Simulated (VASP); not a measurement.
# Zr8C7 (a cell with a defect) in VASP: further runs

Zr8C7 (a cell with a defect) is run at these levels: PBEsol; tasks: single point.

Everything below comes from runs of VASP 6.6.1. Logs are shortened: lines on timing, memory, paths and dates and some standing lists are left out, and cuts for length are marked.

**1. The cell of the first run**

The cell holds a defect, 15 atoms: a = 6.625 Å, b = 6.625 Å, c = 6.625 Å, α = 60.00°, β = 60.00°, γ = 60.00°.

**2. Single point, PBEsol**

Input file INCAR:

```
SYSTEM = Zr8C7
PREC = Accurate
ENCUT = 520
EDIFF = 1E-7
ISMEAR = -1
SIGMA = 0.05
LREAL = Auto
LASPH = .True.
NELM = 60
ALGO = Normal
ISIF = 2
LWAVE = .False.
LCHARG = .False.
GGA = PS
NBANDS = 75
```

Input file KPOINTS:

```
Automatic mesh
0
Gamma
  3 3 3
  0 0 0
```

Input file POSCAR:

```
Zr8C7
1.0
    0.0000000000      4.6845620000      4.6845620000
    4.6845620000      0.0000000000      4.6845620000
    4.6845620000      4.6845620000      0.0000000000
C Zr
7 8
Direct
    0.0051546975     -0.0109541724      0.0030264302
    0.0078510008      0.0006639895      0.5000284979
   -0.0792803041      0.5006840554      0.0000445079
    0.0051588601      0.5036633094      0.4884033982
    0.4965250753      0.0122990154     -0.0029702884
    0.4862472735      0.0006703935      0.5000359692
    0.4965271033      0.4976691524      0.5116570130
    0.2474333780      0.2403545945      0.2603376794
    0.2406665767      0.2561303490      0.7554972055
    0.2536557313      0.7501531627      0.2495208730
    0.2474335914      0.7609686882      0.7397235857
    0.7513205077      0.2284972426      0.2721873464
    0.7526352517      0.2511704403      0.7505345217
    0.7516028179      0.7451900519      0.2445581892
    0.7513198673      0.7728219842      0.7278643126
```

Potentials or basis: VASP PAW PBE potentials, release 64 (C, Zr_sv).

Launch:

```sh
$ cat potpaw_PBE.64/C/POTCAR potpaw_PBE.64/Zr_sv/POTCAR > POTCAR
$ mpirun -np 1 vasp_std > vasp.out
```

OUTCAR:

```text
SYSTEM = Zr8C7
   PREC = Accurate
   ENCUT = 520
   EDIFF = 1E-7
   ISMEAR = -1
   LREAL = Auto
   LASPH = .True.
   NELM = 60
   ISIF = 2
   GGA = PS

 ion  position               nearest neighbor table
   1  0.005  0.989  0.003-  11 2.30  10 2.32  14 2.33   9 2.36  13 2.37  12 2.38
   2  0.008  0.001  0.500-   8 2.25  11 2.25  12 2.27  15 2.27  13 2.35  10 2.35
   3  0.921  0.501  0.000-  15 2.12  12 2.12  14 2.34   9 2.35  11 2.77   8 2.77
   4  0.005  0.504  0.488-   8 2.30  10 2.32  14 2.33   9 2.36  13 2.37  15 2.38
   5  0.497  0.012  0.997-   8 2.30  13 2.32   9 2.33  14 2.36  10 2.37  15 2.38
   6  0.486  0.001  0.500-   8 2.24  11 2.24  12 2.32  15 2.32   9 2.39  14 2.39
   7  0.497  0.498  0.512-  11 2.30  13 2.32   9 2.33  14 2.36  10 2.37  12 2.38
   8  0.247  0.240  0.260-   6 2.24   2 2.25   5 2.30   4 2.30   3 2.77  11 3.18  13 3.26  10 3.26
                            12 3.29   9 3.31  14 3.31  14 3.32   9 3.32  12 3.34  10 3.36  13 3.36
   9  0.241  0.256  0.755-   5 2.33   7 2.33   3 2.35   1 2.36   4 2.36   6 2.39  13 3.27  15 3.30
                            12 3.30   8 3.31  11 3.31  10 3.31  10 3.31  11 3.32   8 3.32  12 3.34
  10  0.254  0.750  0.250-   4 2.32   1 2.32   2 2.35   7 2.37   5 2.37  12 3.25  15 3.25   8 3.26
                            11 3.26  14 3.27   9 3.31   9 3.31  14 3.36  11 3.36   8 3.36  12 3.38
  11  0.247  0.761  0.740-   6 2.24   2 2.25   7 2.30   1 2.30   3 2.77   8 3.18  10 3.26  13 3.26
                            15 3.29   9 3.31  14 3.31  14 3.32   9 3.32  15 3.34  13 3.36  10 3.36
  12  0.751  0.228  0.272-   3 2.12   2 2.27   6 2.32   1 2.38   7 2.38  15 3.02  10 3.25  13 3.25
                             8 3.29  14 3.30   9 3.30   9 3.34  14 3.34   8 3.34  13 3.38  10 3.38
  13  0.753  0.251  0.751-   5 2.32   7 2.32   2 2.35   1 2.37   4 2.37  12 3.25  15 3.25   8 3.26
                            11 3.26   9 3.27  14 3.31  14 3.31   9 3.36  11 3.36   8 3.36  15 3.38
  14  0.752  0.745  0.245-   4 2.33   1 2.33   3 2.34   7 2.36   5 2.36   6 2.39  10 3.27  12 3.30
                            15 3.30   8 3.31  11 3.31  13 3.31  13 3.31  11 3.32   8 3.32  12 3.34
  15  0.751  0.773  0.728-   3 2.12   2 2.27   6 2.32   4 2.38   5 2.38  12 3.02  10 3.25  13 3.25
                            11 3.29  14 3.30   9 3.30   9 3.34  14 3.34  11 3.34  13 3.38  10 3.38

  LATTYP: Found a face centered cubic cell.
 ALAT       =     9.3691240000

  Lattice vectors:

 A1 = (   0.0000000000,   4.6845620000,   4.6845620000)
 A2 = (   4.6845620000,   0.0000000000,   4.6845620000)
 A3 = (   4.6845620000,   4.6845620000,   0.0000000000)

Analysis of symmetry for initial positions (statically):
=====================================================================
 Subroutine PRICEL returns:
 Original cell was already a primitive cell.

 Routine SETGRP: Setting up the symmetry group for a
 face centered cubic supercell.

[... 156 lines left out ...]
  Thomas-Fermi vector in A             =   2.507776
   LORBIT       =      0    0 simple, 1 ext, 2 COOP (PROOUT), +10 PAW based schemes
   GGA     = PS    functional components
   LHFCALC =     F    Hartree Fock is set to
   AEXX    =    0.0000 exact exchange contribution
   IVDW    =     0    specifies the selected vdW correction
   LEPSILON=     F    determine dielectric tensor
   LRPA    =     F    only Hartree local field effects (RPA)
 non-spin polarized calculation
  energy-cutoff  :      520.00
  volume of cell :      205.61
 maximum number of plane-waves:      5577
 NGX is ok and might be reduce to    50

 number of electron     123.9999999 magnetization

 Free energy of the ion-electron system (eV)
  ---------------------------------------------------
  ext. energy  EPLUGINS =         0.00000000
  ---------------------------------------------------
  free energy    TOTEN  =      -152.13862405 eV

  energy without entropy =     -152.09631947  energy(sigma->0) =     -152.11747176

 E-fermi :   9.4383     XC(G=0): -12.1108

 val. band max:        9.4110454539   @ k =   0.0000   0.3333   0.3333
 cond. band min:       9.5103833027   @ k =   0.0000   0.3333   0.0000
 fundamental gap:      0.0993378488
 Fermi energy:         9.4382946794

 k-point     1 :       0.0000    0.0000    0.0000
  band No.  band energies     occupation
      1     -38.7231      2.00000
      2     -38.6976      2.00000
      3     -38.5577      2.00000
      4     -38.5166      2.00000
      5     -38.5104      2.00000
      6     -38.4986      2.00000
[... 1067 lines left out ...]
     73      12.8451      0.00000
     74      12.8688      0.00000
 [bands above 74 left out]

------------------------ aborting loop because EDIFF is reached ----------------------------------------

  FORCE on cell =-STRESS in cart. coord.  units (eV):
  Direction    XX          YY          ZZ          XY          YZ          ZX
  --------------------------------------------------------------------------------------
  -------------------------------------------------------------------------------------
  Total       -4.7356371      2.5638100      2.5637587      0.0010851     -3.6596248     -0.0002902
  in kB      -36.9021805     19.9783419     19.9779429      0.0084560    -28.5174160     -0.0022616
  external PRESSURE =       1.0180348 kB  Pullay stress =       0.0000000 kB

 VOLUME and BASIS-vectors are now :
 -----------------------------------------------------------------------------
  energy-cutoff  :      520.00
  volume of cell :      205.61
      direct lattice vectors                 reciprocal lattice vectors
     0.000000000  4.684562000  4.684562000    -0.106733564  0.106733564  0.106733564
     4.684562000  0.000000000  4.684562000     0.106733564 -0.106733564  0.106733564
     4.684562000  4.684562000  0.000000000     0.106733564  0.106733564 -0.106733564

 POSITION                                       TOTAL-FORCE (eV/Angst)
 -----------------------------------------------------------------------------------
      4.64742      0.03832      4.65739         0.127567     -0.277752     -0.053672
      2.34553      2.37919      0.03989        -0.001851     -0.383375     -0.382176
      2.34569      4.31338      6.65865        -0.003635      2.369902      2.365790
      4.64740      2.31212      2.38361         0.127441     -0.052092     -0.281656
      4.72826      6.99665      2.38362        -0.128751     -0.052756     -0.277899
      2.34559      4.62030      2.28100        -0.001516      0.072667      0.075625
      4.72825      4.72290      4.65737        -0.126036     -0.278940     -0.050502
      2.34552      2.37869      2.28507         0.001134     -0.378398     -0.188838
      4.73903      4.66659      2.32728        -0.120561     -0.073778     -0.073490
      4.68304      2.35716      4.70241         0.178763     -0.241142     -0.241483
      7.03009      4.62440      4.72392         0.001089     -0.189569     -0.378748
      2.34549      4.79469      4.59002         0.000870     -0.552592      0.353000
      4.69255      7.04169      4.70239        -0.177019     -0.241259     -0.240794
      4.63654      4.66658      7.01182         0.121834     -0.073933     -0.073268
      7.03006      6.92933      7.13994         0.000670      0.353015     -0.551889
 -----------------------------------------------------------------------------------
    total drift:                               -0.009584      0.001077      0.001159

  FREE ENERGIE OF THE ION-ELECTRON SYSTEM (eV)
  ---------------------------------------------------
  free  energy   TOTEN  =      -152.1386240549 eV

  energy  without entropy=     -152.0963194687  energy(sigma->0) =     -152.11747176
```

OSZICAR:

```text
N       E                     dE             d eps       ncg     rms          rms(c)
DAV:   1     0.123018707433E+04    0.12302E+04   -0.65734E+04  2100   0.167E+03
DAV:   2    -0.421596086689E+02   -0.12723E+04   -0.12335E+04  2382   0.484E+02
DAV:   3    -0.167932147238E+03   -0.12577E+03   -0.12386E+03  3112   0.121E+02
DAV:   4    -0.177413585087E+03   -0.94814E+01   -0.94547E+01  3160   0.297E+01
DAV:   5    -0.178114339652E+03   -0.70075E+00   -0.70065E+00  2968   0.630E+00    0.596E+01
DAV:   6    -0.152970460266E+03    0.25144E+02   -0.18308E+02  2565   0.350E+01    0.245E+01
DAV:   7    -0.152214904949E+03    0.75556E+00   -0.15404E+01  2664   0.110E+01    0.145E+01
DAV:   8    -0.152140452407E+03    0.74453E-01   -0.13537E+00  2704   0.453E+00    0.228E+00
DAV:   9    -0.152135012909E+03    0.54395E-02   -0.19424E-01  2776   0.178E+00    0.931E-01
DAV:  10    -0.152139175435E+03   -0.41625E-02   -0.35804E-02  2680   0.792E-01    0.338E-01
DAV:  11    -0.152138532326E+03    0.64311E-03   -0.68518E-03  2792   0.304E-01    0.113E-01
DAV:  12    -0.152138642063E+03   -0.10974E-03   -0.90520E-04  2496   0.120E-01    0.337E-02
DAV:  13    -0.152138632831E+03    0.92325E-05   -0.71257E-05  3080   0.302E-02    0.201E-02
DAV:  14    -0.152138624128E+03    0.87026E-05   -0.18246E-05  2616   0.169E-02    0.704E-03
DAV:  15    -0.152138623865E+03    0.26288E-06   -0.16037E-06  2704   0.458E-03    0.191E-03
DAV:  16    -0.152138624144E+03   -0.27906E-06   -0.20675E-07  1720   0.182E-03    0.664E-04
DAV:  17    -0.152138624055E+03    0.89418E-07   -0.17402E-08  1416   0.596E-04
   1 F= -.15213862E+03 E0= -.15211747E+03  d E =-.423046E-01
```

Run time: 5.8 min. Hardware: 1 thread of AMD EPYC 9R45 (Zen 5), shared host; peak memory 0.39 GiB.

What came out:

- Free energy: -152.1386 eV
- Pressure: 0.1 GPa
- Largest force: 3.349 eV/Å
- Band gap on the k mesh: zero (bands 62 and 63 overlap by 0.46 eV)

Forces on the atoms (eV/Å):
```
C    0.128 -0.278 -0.054
C   -0.002 -0.383 -0.382
C   -0.004  2.370  2.366
C    0.127 -0.052 -0.282
C   -0.129 -0.053 -0.278
C   -0.002  0.073  0.076
C   -0.126 -0.279 -0.051
Zr   0.001 -0.378 -0.189
Zr  -0.121 -0.074 -0.073
Zr   0.179 -0.241 -0.241
Zr   0.001 -0.190 -0.379
Zr   0.001 -0.553  0.353
Zr  -0.177 -0.241 -0.241
Zr   0.122 -0.074 -0.073
Zr   0.001  0.353 -0.552
```

Stress tensor (GPa, compression positive):
```
-3.69  0.00  0.00
 0.00  2.00 -2.85
 0.00 -2.85  2.00
```

Levels at points of the mesh, in eV from the Fermi level:
| k point | band 60 | band 61 | band 62 | band 63 | band 64 | band 65 |
| --- | --- | --- | --- | --- | --- | --- |
| (0.00, 0.00, 0.00) | -0.05 | 0.15 | 0.44 | 0.44 | 0.46 | 1.01 |

Caveat: the k points lie up to 0.39 Å⁻¹ apart; the PAW data sets were made with another functional, which shifts forces and pressure a little.

**3. Single point, PBEsol**

Input file INCAR:

```
  ALGO = Normal
  EDIFF = 1E-7
  ENCUT = 520
  GGA = PS
  ISIF = 2
  ISMEAR = -1
  LASPH = T
  LCHARG = F
  LREAL = Auto
  LWAVE = F
  NBANDS = 75
  NELM = 100
  PREC = Accurate
  SIGMA = 0.05
```

Input file KPOINTS:

```
k-points
0
Gamma
  3 3 3
```

Input file POSCAR:

```
Zr8C7
1.0
    0.0000000000      4.6845620000      4.6845620000
    4.6845620000      0.0000000000      4.6845620000
    4.6845620000      4.6845620000      0.0000000000
C Zr
7 8
Direct
    0.0070127154     -0.0157757545      0.0046270068
    0.0150574376      0.0006025110      0.5000176110
   -0.1630613492      0.5006333570      0.0000493109
    0.0070155972      0.5052143616      0.4836334752
    0.4952353070      0.0169974269     -0.0045939193
    0.4785976789      0.0006046456      0.5000233747
    0.4952361608      0.4959939691      0.5164063364
    0.2506018706      0.2370928168      0.2635255975
    0.2362895400      0.2577504578      0.7571664117
    0.2586345319      0.7475585764      0.2469768785
    0.2506014436      0.7641072954      0.7365113323
    0.7488196335      0.2121617773      0.2884470309
    0.7525507187      0.2536364125      0.7530530069
    0.7505884221      0.7434449581      0.2428617659
    0.7488190998      0.7890277682      0.7115818939
```

Potentials or basis: VASP PAW PBE potentials, release 64 (C, Zr_sv).

Launch:

```sh
$ cat potpaw_PBE.64/C/POTCAR potpaw_PBE.64/Zr_sv/POTCAR > POTCAR
$ mpirun -np 1 vasp_std > vasp.out
```

Wall time 5.9 min (1 thread of AMD EPYC 9R45 (Zen 5), shared host); peak memory 0.39 GiB.

It converged, with:

```yaml
Free_energy: -149.8655 eV
Pressure: 3.4 GPa
Largest_force: 3.493 eV/Å
Band_gap_on_the_k_mesh: zero (bands 62 and 63 overlap by 0.47 eV)
```

Forces in eV/Å, atoms in the order of the input:
```
C    0.020 -0.166 -0.087
C   -0.001 -0.342 -0.343
C    0.000  2.471  2.469
C    0.021 -0.087 -0.165
C   -0.024 -0.088 -0.165
C   -0.001 -0.169 -0.172
C   -0.024 -0.164 -0.087
Zr   0.001 -0.200 -0.062
Zr   0.107 -0.112 -0.111
Zr   0.117 -0.247 -0.245
Zr   0.001 -0.062 -0.199
Zr   0.001 -0.501  0.026
Zr  -0.114 -0.247 -0.245
Zr  -0.105 -0.111 -0.110
Zr   0.001  0.025 -0.501
```

Stress tensor (GPa, compression positive):
```
-5.78  0.00  0.00
 0.00  7.96 -7.24
 0.00 -7.24  7.96
```

Levels at points of the mesh, in eV from the Fermi level:
| k point | band 58 | band 59 | band 60 | band 61 | band 62 | band 63 | band 64 | band 65 | band 66 | band 67 |
| --- | --- | --- | --- | --- | --- | --- | --- | --- | --- | --- |
| (0.00, 0.00, 0.00) | -1.05 | -0.76 | -0.14 | 0.25 | 0.40 | 0.41 | 0.57 | 1.03 | 1.54 | 1.73 |

Caveat: the k points lie up to 0.39 Å⁻¹ apart; the PAW data sets were made with another functional, which shifts forces and pressure a little.

The gap in the log of VASP goes by the Fermi energy; the results here count the filled bands.